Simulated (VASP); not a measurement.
# TaS2 in VASP: notebook, part 2 of 3

VASP 6.6.1.

### 3 Single point, PBE+D3(BJ)

INCAR reads:

```
ALGO = Normal
EDIFF = 1E-7
ENCUT = 520
GGA = PE
ISIF = 2
ISMEAR = -1
IVDW = 12
LASPH = True
LCHARG = False
LREAL = Auto
LWAVE = False
NBANDS = 110
NELM = 60
PREC = Accurate
SIGMA = 0.05
```

KPOINTS reads:

```
k-points
0
Gamma
  1 1 1
```

POSCAR reads:

```
TaS2
1.0
    6.6789100000      0.0000000000      0.0000000000
    0.0000000000     23.4846010000      0.0000000000
    0.0000000000      0.0000000000     16.3086950000
Ta S
8 16
Direct
    0.9383716804      0.7500020971      0.0613169846
    0.8116144700      0.2500021184      0.1932282135
    0.4383649428      0.7500020971      0.0613169846
    0.3116077324      0.2500021184      0.1932282135
    0.1883540877      0.7500020971      0.2351628993
    0.0616118498      0.2500021184      0.3663505878
    0.6883608253      0.7500020971      0.2351628993
    0.5616036150      0.2500021184      0.3663505878
    0.8116144700      0.3159474585      0.0912887267
    0.8116144700      0.1840525202      0.0912887267
    0.9383716804      0.6824173849      0.1595774524
    0.9383716804      0.8175825512      0.1595774524
    0.3116077324      0.3159474585      0.0912887267
    0.3116077324      0.1840525202      0.0912887267
    0.4383799153      0.6824173849      0.1595774524
    0.4383799153      0.8175825512      0.1595774524
    0.0616118498      0.3173994738      0.2670906532
    0.0616118498      0.1826005049      0.2670906532
    0.1883840327      0.6786021189      0.3297136895
    0.1883840327      0.8213978172      0.3297136895
    0.5616036150      0.3173994738      0.2670906532
    0.5616036150      0.1826005049      0.2670906532
    0.6883757978      0.6786021189      0.3297136895
    0.6883757978      0.8213978172      0.3297136895
```

Potentials or basis: VASP PAW PBE potentials, release 64 (Ta_pv, S).

The run is started by

```console
$ cat potpaw_PBE.64/Ta_pv/POTCAR potpaw_PBE.64/S/POTCAR > POTCAR
$ mpirun -np 1 vasp_gam > vasp.out
```

OUTCAR:

```text
EDIFF = 1E-7
   ENCUT = 520
   GGA = PE
   ISIF = 2
   ISMEAR = -1
   IVDW = 12
   LASPH = True
   LREAL = Auto
   NELM = 60
   PREC = Accurate
 IVDW          = 12

 ion  position               nearest neighbor table
   1  0.938  0.750  0.061-  12 2.26  11 2.26   5 3.29   7 3.29   3 3.34   3 3.34
   2  0.812  0.250  0.193-   9 2.27  10 2.27  17 2.60  21 2.60  18 2.60  22 2.60   6 3.28   8 3.28
                             4 3.34   4 3.34
   3  0.438  0.750  0.061-  16 2.26  15 2.26   7 3.29   5 3.29   1 3.34   1 3.34
   4  0.312  0.250  0.193-  13 2.27  14 2.27  17 2.60  21 2.60  18 2.60  22 2.60   6 3.28   8 3.28
                             2 3.34   2 3.34
   5  0.188  0.750  0.235-  20 2.28  19 2.28  12 2.61  11 2.61  16 2.61  15 2.61   1 3.29   3 3.29
                             7 3.34   7 3.34
   6  0.062  0.250  0.366-  17 2.26  18 2.26   4 3.28   2 3.28   8 3.34   8 3.34
   7  0.688  0.750  0.235-  24 2.28  23 2.28  16 2.61  15 2.61  12 2.61  11 2.61   3 3.29   1 3.29
                             5 3.34   5 3.34
   8  0.562  0.250  0.366-  21 2.26  22 2.26   4 3.28   2 3.28   6 3.34   6 3.34
   9  0.812  0.316  0.091-   2 2.27
  10  0.812  0.184  0.091-   2 2.27
  11  0.938  0.682  0.160-   1 2.26   5 2.61   7 2.61
  12  0.938  0.818  0.160-   1 2.26   5 2.61   7 2.61
[... 232 lines left out ...]
      4     -38.2876      2.00000
      5     -38.2872      2.00000
      6     -38.2673      2.00000
[... 96 lines left out ...]
    103      -1.7129      0.00000
    104      -1.6027      0.00000
 [bands above 104 left out]

------------------------ aborting loop because EDIFF is reached ----------------------------------------

 Edisp (eV)   -4.19308

 E8    (eV) :    -1.9490

  FORCE on cell =-STRESS in cart. coord.  units (eV):
  Direction    XX          YY          ZZ          XY          YZ          ZX
  --------------------------------------------------------------------------------------
  -------------------------------------------------------------------------------------
  Total     -34.52470     2.18075    -0.48943     0.00000     0.00000     0.01041
  in kB     -21.62383     1.36587    -0.30655     0.00000     0.00000     0.00652
  external pressure =       -6.85 kB  Pullay stress =        0.00 kB

 VOLUME and BASIS-vectors are now :
 -----------------------------------------------------------------------------
  energy-cutoff  :      520.00
  volume of cell :     2558.04
      direct lattice vectors                 reciprocal lattice vectors
     6.678910000  0.000000000  0.000000000     0.149725030  0.000000000  0.000000000
     0.000000000 23.484601000  0.000000000     0.000000000  0.042581094  0.000000000
     0.000000000  0.000000000 16.308695000     0.000000000  0.000000000  0.061316985

 POSITION                                       TOTAL-FORCE (eV/Angst)
 -----------------------------------------------------------------------------------
      6.26730     17.61350      1.00000         0.000178      0.000000      0.018042
      5.42070      5.87120      3.15130         0.000642      0.000000     -0.005887
      2.92780     17.61350      1.00000         0.000086      0.000000      0.018111
      2.08120      5.87120      3.15130         0.001173      0.000000     -0.005992
      1.25800     17.61350      3.83520         0.001501      0.000000      0.009298
      0.41150      5.87120      5.97470         0.000325      0.000000      0.012332
[... 16 lines left out ...]
      4.59760     15.93670      5.37720         0.001077     -0.004944      0.003624
      4.59760     19.29020      5.37720         0.001077      0.004944      0.003624
 -----------------------------------------------------------------------------------
    total drift:                               -0.001895      0.500987     -0.008171

  FREE ENERGIE OF THE ION-ELECTRON SYSTEM (eV)
  ---------------------------------------------------
  free  energy   TOTEN  =      -163.1852024279 eV

  energy  without entropy=     -163.1443521347  energy(sigma->0) =     -163.16477728
```

stdout:

```text
POSCAR found type information on POSCAR TaS
 POSCAR found :  2 types and      24 ions
 scaLAPACK will be used
 LDA part: xc-table for (Slater+PW92), standard interpolation
 POSCAR, INCAR and KPOINTS ok, starting setup
 FFT: planning ... GRIDC
 FFT: planning ... GRID_SOFT
 FFT: planning ... GRID
 WAVECAR not read
 entering main loop
```

It took 27 min on 1 thread of AMD EPYC 7R32 (Zen 2), shared host; peak memory 1.7 GiB.

Results:

```yaml
Free_energy: -163.1852 eV
Largest_force: 0.436 eV/Å
Dispersion_energy_per_atom: -0.175 eV
```

Forces in eV/Å, atoms in the order of the input:
```
Ta   0.000  0.000  0.018
Ta   0.001  0.000 -0.006
Ta   0.000  0.000  0.018
Ta   0.001  0.000 -0.006
Ta   0.002  0.000  0.009
Ta   0.000  0.000  0.012
Ta   0.001  0.000  0.009
Ta   0.000  0.000  0.012
S   -0.001  0.436 -0.001
S   -0.001 -0.436 -0.001
S   -0.001 -0.001 -0.014
S   -0.001  0.001 -0.014
S   -0.001  0.436 -0.002
S   -0.001 -0.436 -0.002
S   -0.002 -0.001 -0.014
S   -0.002  0.001 -0.014
S    0.000 -0.006 -0.005
S    0.000  0.006 -0.005
S    0.001 -0.005  0.004
S    0.001  0.005  0.004
S    0.000 -0.006 -0.005
S    0.000  0.006 -0.005
S    0.001 -0.005  0.004
S    0.001  0.005  0.004
```

Caveat: the k points lie up to 0.94 Å⁻¹ apart, too coarse for converged energies, forces and pressures; spin-orbit coupling is left out, which moves the levels of the heavy elements.

### 4 Single point, PBE+D3(BJ)

INCAR reads:

```
PREC = Accurate
ENCUT = 520
EDIFF = 1E-7
ISMEAR = -1
SIGMA = 0.05
LREAL = Auto
LASPH = T
NELM = 100
ALGO = Normal
ISIF = 2
LWAVE = F
LCHARG = T
GGA = PE
IVDW = 12
LELF = T
LVHAR = T
NBANDS = 110
```

KPOINTS reads:

```
Automatic mesh
0
Gamma
  1 1 1
```

POSCAR reads:

```
TaS2
1.0
    6.6789100000      0.0000000000      0.0000000000
    0.0000000000     23.4846010000      0.0000000000
    0.0000000000      0.0000000000     16.3086950000
Ta S
8 16
Direct
    0.9383716804      0.7500020971      0.0613169846
    0.8116444150      0.2500021184      0.1932159501
    0.4383649428      0.7500020971      0.0613169846
    0.3116376774      0.2500021184      0.1932159501
    0.1883840327      0.7499978390      0.2352794016
    0.0616717398      0.2500021184      0.3662034271
    0.6883757978      0.7499978390      0.2352794016
    0.5616485325      0.2500021184      0.3662034271
    0.8116144700      0.3159474585      0.0912887267
    0.8116144700      0.1840525202      0.0912887267
    0.9384315704      0.6822981578      0.1597430083
    0.9384315704      0.8177017783      0.1597430083
    0.3116077324      0.3159474585      0.0912887267
    0.3116077324      0.1840525202      0.0912887267
    0.4384248328      0.6822981578      0.1597430083
    0.4384248328      0.8177017783      0.1597430083
    0.0616268223      0.3174463130      0.2673420528
    0.0616268223      0.1825536657      0.2673420528
    0.1883391152      0.6784445688      0.3294929484
    0.1883391152      0.8215553673      0.3294929484
    0.5616335600      0.3174463130      0.2673420528
    0.5616335600      0.1825536657      0.2673420528
    0.6883308803      0.6784445688      0.3294929484
    0.6883308803      0.8215553673      0.3294929484
```

Potentials or basis: VASP PAW PBE potentials, release 64 (Ta_pv, S).

The run is started by

```console
$ cat potpaw_PBE.64/Ta_pv/POTCAR potpaw_PBE.64/S/POTCAR > POTCAR
$ mpirun -np 1 vasp_gam > vasp.out
```

OUTCAR:

```text
PREC = Accurate
   ENCUT = 520
   EDIFF = 1E-7
   ISMEAR = -1
   LREAL = Auto
   LASPH = T
   NELM = 100
   ISIF = 2
   GGA = PE
   IVDW = 12
 IVDW          = 12

 ion  position               nearest neighbor table
   1  0.938  0.750  0.061-  12 2.26  11 2.26   7 3.29   5 3.29   3 3.34   3 3.34
   2  0.812  0.250  0.193-   9 2.27  10 2.27  17 2.60  18 2.60  21 2.60  22 2.60   8 3.28   6 3.28
                             4 3.34   4 3.34
   3  0.438  0.750  0.061-  16 2.26  15 2.26   5 3.29   7 3.29   1 3.34   1 3.34
   4  0.312  0.250  0.193-  13 2.27  14 2.27  21 2.60  22 2.60  17 2.60  18 2.60   6 3.28   8 3.28
                             2 3.34   2 3.34
   5  0.188  0.750  0.235-  19 2.28  20 2.28  11 2.61  12 2.61  15 2.61  16 2.61   3 3.29   1 3.29
                             7 3.34   7 3.34
   6  0.062  0.250  0.366-  17 2.26  18 2.26   4 3.28   2 3.28   8 3.34   8 3.34
   7  0.688  0.750  0.235-  23 2.28  24 2.28  15 2.61  16 2.61  11 2.61  12 2.61   1 3.29   3 3.29
                             5 3.34   5 3.34
   8  0.562  0.250  0.366-  21 2.26  22 2.26   2 3.28   4 3.28   6 3.34   6 3.34
   9  0.812  0.316  0.091-   2 2.27
  10  0.812  0.184  0.091-   2 2.27
  11  0.938  0.682  0.160-   1 2.26   5 2.61   7 2.61
  12  0.938  0.818  0.160-   1 2.26   5 2.61   7 2.61
  13  0.312  0.316  0.091-   4 2.27
  14  0.312  0.184  0.091-   4 2.27
  15  0.438  0.682  0.160-   3 2.26   7 2.61   5 2.61
  16  0.438  0.818  0.160-   3 2.26   7 2.61   5 2.61
  17  0.062  0.317  0.267-   6 2.26   2 2.60   4 2.60
  18  0.062  0.183  0.267-   6 2.26   2 2.60   4 2.60
  19  0.188  0.678  0.329-   5 2.28
  20  0.188  0.822  0.329-   5 2.28
  21  0.562  0.317  0.267-   8 2.26   4 2.60   2 2.60
  22  0.562  0.183  0.267-   8 2.26   4 2.60   2 2.60
  23  0.688  0.678  0.329-   7 2.28
  24  0.688  0.822  0.329-   7 2.28

  LATTYP: Found a simple orthorhombic cell.
 ALAT       =     6.6789100000
 B/A-ratio  =     2.4418198478
 C/A-ratio  =     3.5162325889

  Lattice vectors:

 A1 = (  -6.6789100000,   0.0000000000,   0.0000000000)
 A2 = (   0.0000000000,   0.0000000000,  16.3086950000)
 A3 = (   0.0000000000,  23.4846010000,   0.0000000000)
[... 174 lines left out ...]
   GGA     = PE    functional components
   LHFCALC =     F    Hartree Fock is set to
   AEXX    =    0.0000 exact exchange contribution
   IVDW    =    12    specifies the selected vdW correction
   LEPSILON=     F    determine dielectric tensor
   LRPA    =     F    only Hartree local field effects (RPA)
 non-spin polarized calculation
  energy-cutoff  :      520.00
  volume of cell :     2558.04
 maximum number of plane-waves:     34476
 NGX is ok and might be reduce to    50

 number of electron     183.9999994 magnetization

 Free energy of the ion-electron system (eV)
  ---------------------------------------------------
  ext. energy  EPLUGINS =         0.00000000
  ---------------------------------------------------
  free energy    TOTEN  =      -158.99113973 eV

  energy without entropy =     -158.94987417  energy(sigma->0) =     -158.97050695

 E-fermi :  -3.0445     XC(G=0):  -2.8844

 val. band max:       -3.2344733714   @ k =   0.0000   0.0000   0.0000
 cond. band min:      -2.8748814086   @ k =   0.0000   0.0000   0.0000
 fundamental gap:      0.3595919628
 Fermi energy:        -3.0444622954

 k-point     1 :       0.0000    0.0000    0.0000
  band No.  band energies     occupation
      1     -38.3440      2.00000
      2     -38.3246      2.00000
      3     -38.3096      2.00000
      4     -38.2938      2.00000
      5     -38.2825      2.00000
      6     -38.2625      2.00000
[... 96 lines left out ...]
    103      -1.7069      0.00000
    104      -1.6022      0.00000
 [bands above 104 left out]

------------------------ aborting loop because EDIFF is reached ----------------------------------------

 Edisp (eV)   -4.19242

 E8    (eV) :    -1.9487

  FORCE on cell =-STRESS in cart. coord.  units (eV):
  Direction    XX          YY          ZZ          XY          YZ          ZX
  --------------------------------------------------------------------------------------
  -------------------------------------------------------------------------------------
  Total     -34.51401     1.91272    -0.46971     0.00000     0.00000     0.00995
  in kB     -21.61713     1.19799    -0.29419     0.00000     0.00000     0.00623
  external pressure =       -6.90 kB  Pullay stress =        0.00 kB

 VOLUME and BASIS-vectors are now :
 -----------------------------------------------------------------------------
  energy-cutoff  :      520.00
  volume of cell :     2558.04
      direct lattice vectors                 reciprocal lattice vectors
     6.678910000  0.000000000  0.000000000     0.149725030  0.000000000  0.000000000
     0.000000000 23.484601000  0.000000000     0.000000000  0.042581094  0.000000000
     0.000000000  0.000000000 16.308695000     0.000000000  0.000000000  0.061316985

 POSITION                                       TOTAL-FORCE (eV/Angst)
 -----------------------------------------------------------------------------------
      6.26730     17.61350      1.00000         0.001022      0.000000      0.113397
      5.42090      5.87120      3.15110        -0.000119      0.000000     -0.011382
      2.92780     17.61350      1.00000         0.000840      0.000000      0.113269
      2.08140      5.87120      3.15110         0.000402      0.000000     -0.011283
      1.25820     17.61340      3.83710         0.001139      0.000000     -0.034103
      0.41190      5.87120      5.97230         0.000024      0.000000      0.101464
[... 16 lines left out ...]
      4.59730     15.93300      5.37360         0.001626     -0.005734      0.023465
      4.59730     19.29390      5.37360         0.001626      0.005734      0.023465
 -----------------------------------------------------------------------------------
    total drift:                               -0.001956      0.617668     -0.009679

  FREE ENERGIE OF THE ION-ELECTRON SYSTEM (eV)
  ---------------------------------------------------
  free  energy   TOTEN  =      -163.1835642446 eV

  energy  without entropy=     -163.1422986811  energy(sigma->0) =     -163.16293146
```

OSZICAR:

```text
N       E                     dE             d eps       ncg     rms          rms(c)
DAV:   1     0.161158391828E+04    0.16116E+04   -0.81658E+04   276   0.129E+03
DAV:   2     0.801201330621E+02   -0.15315E+04   -0.14858E+04   304   0.259E+02
DAV:   3    -0.170636485091E+03   -0.25076E+03   -0.24704E+03   248   0.969E+01
[... 29 lines left out ...]
DAV:  33    -0.158991137520E+03   -0.17984E-05    0.78861E-08   152   0.338E-04    0.267E-04
DAV:  34    -0.158991139039E+03   -0.15185E-05    0.50825E-08   160   0.330E-04    0.129E-04
DAV:  35    -0.158991139423E+03   -0.38454E-06    0.11868E-07   152   0.183E-04    0.864E-05
DAV:  36    -0.158991139664E+03   -0.24104E-06    0.11931E-07   152   0.153E-04    0.338E-05
DAV:  37    -0.158991139730E+03   -0.66297E-07    0.12975E-07   160   0.108E-04
   1 F= -.16318356E+03 E0= -.16316293E+03  d E =-.412656E-01
```

Run time: 23 min. Hardware: 1 thread of AMD EPYC 7R32 (Zen 2), shared host; peak memory 1.7 GiB.

What came out:

```yaml
Free_energy: -163.1836 eV
Largest_force: 0.437 eV/Å
Dispersion_energy_per_atom: -0.175 eV
```

Forces on the atoms (eV/Å):
```
Ta   0.001  0.000  0.113
Ta   0.000  0.000 -0.011
Ta   0.001  0.000  0.113
Ta   0.000  0.000 -0.011
Ta   0.001  0.000 -0.034
Ta   0.000  0.000  0.101
Ta   0.002  0.000 -0.034
Ta  -0.001  0.000  0.101
S   -0.001  0.437  0.006
S   -0.001 -0.437  0.006
S   -0.002  0.067 -0.059
S   -0.002 -0.067 -0.059
S   -0.001  0.437  0.006
S   -0.001 -0.437  0.006
S   -0.002  0.067 -0.060
S   -0.002 -0.067 -0.060
S    0.000  0.017 -0.054
S    0.000 -0.017 -0.054
S    0.002 -0.006  0.024
S    0.002  0.006  0.024
S   -0.001  0.017 -0.055
S   -0.001 -0.017 -0.055
S    0.002 -0.006  0.023
S    0.002  0.006  0.023
```

Caveat: the k points lie up to 0.94 Å⁻¹ apart, too coarse for converged energies, forces and pressures; spin-orbit coupling is left out, which moves the levels of the heavy elements.

(Continued in part 3 of 3.)
